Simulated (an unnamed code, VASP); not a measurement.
**Ga5B: VASP beside the unnamed code**

```
Ga B
1.0
     5.10848    0.00000    0.00000
    -2.55424    4.42407    0.00000
     0.00000    0.00000    5.15282
Ga B
5 1
Direct
  0.66667 0.33333 0.00000
  0.50000 0.00000 0.50000
  0.50000 0.50000 0.50000
  0.00000 0.50000 0.50000
  0.33333 0.66667 0.00000
  0.00000 0.00000 0.00000
```

Change from the starting cell: species swapped into the SrPd5 type (P6/mmm, No. 191).

Alike in both runs: functional PBE; k mesh 12 × 12 × 8; occupations gaussian, width 0.1 eV; no spin polarisation.

The unnamed code relaxed the structure, and its values are those at the end. VASP's run is a single point on that final structure, the one shown.

```csv
,VASP,unnamed code
version,VASP 6.6.1,unnamed code
potentials or method,"VASP PAW PBE potentials, release 64 (Ga_d, B)","scalar-relativistic, plane waves, PAW"
plane-wave cutoff (eV),520,420
valence electrons in the cell,68,68
```

```tsv
	VASP	unnamed code	unnamed code less VASP
gap on the k mesh at the Fermi level (eV)	none	none	-
pressure (GPa)	0.1	0.0	-0.08
```

A gap of «none» marks a metal or a gap that the smearing closes. With one functional, cell and mesh, what is left measures potentials, basis and numerics.

Cost of the runs:

|  | VASP | unnamed code |
| --- | --- | --- |
| wall time | not given | 188 s |
| run on | 1 core | 1 thread |
| processor | Intel Xeon 6975P-C (Granite Rapids) | Intel Xeon Platinum 8488C (Sapphire Rapids) |
| launch command | `mpirun -np 1 vasp_std > vasp.out` | `dft run input.yaml --threads 1 --pin off --max-ram 2560MiB --backend cpu --events-out ev --progress --plain --runs-dir out` |

Each time is that of a single run on a host shared with other jobs, which can slow it. The unnamed code's time covers its whole relaxation, of 9 steps. The unnamed code was a development build. These times show the scale of the cost.
